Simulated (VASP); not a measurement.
Crystal: MnHg.

```xyz
2
Lattice="3.2880 0.0000 0.0000 0.0000 3.2880 0.0000 0.0000 0.0000 3.3130" Properties=species:S:1:pos:R:3 pbc="T T T"
Hg    0.0000    0.0000    0.0000
Mn    1.6440    1.6440    1.6565
```

Base run:

- Program: VASP 6.6.1
- Functional: PBE
- Potentials or basis: VASP PAW PBE potentials, release 64 (Hg, Mn_pv)
- Cutoff: 520 eV
- k mesh: 9 × 9 × 9
- Occupations: fermi-dirac, width 0.05 eV
- Spin: collinear spin, ferromagnetic start
- Starting moments: [0.0, 4.0] μB

Its results: pressure 1.8 GPa; net moment 3.80 μB per cell; site moments Hg -0.07; Mn +3.75 μB.

The run is repeated on the same cell with these changes: k mesh from 9 × 9 × 9 to 7 × 7 × 7; further incar settings from ALGO = Fast; EDIFF = 1e-06; NBANDS = 24 to ALGO = Fast; EDIFF = 1e-07; NBANDS = 24. What comes out?

Pressure 2.5 GPa; net moment 3.91 μB per cell; site moments Hg -0.06; Mn +3.82 μB.

Of two timed runs behind this (PBE single point; inputs of 2 atoms), the shorter took 39 s of wall time and the longer 57 s, on one MPI rank of AMD EPYC 9R45 (Zen 5). Launch command: `mpirun -np 1 vasp_std > vasp.out`. The hosts were shared with other jobs.
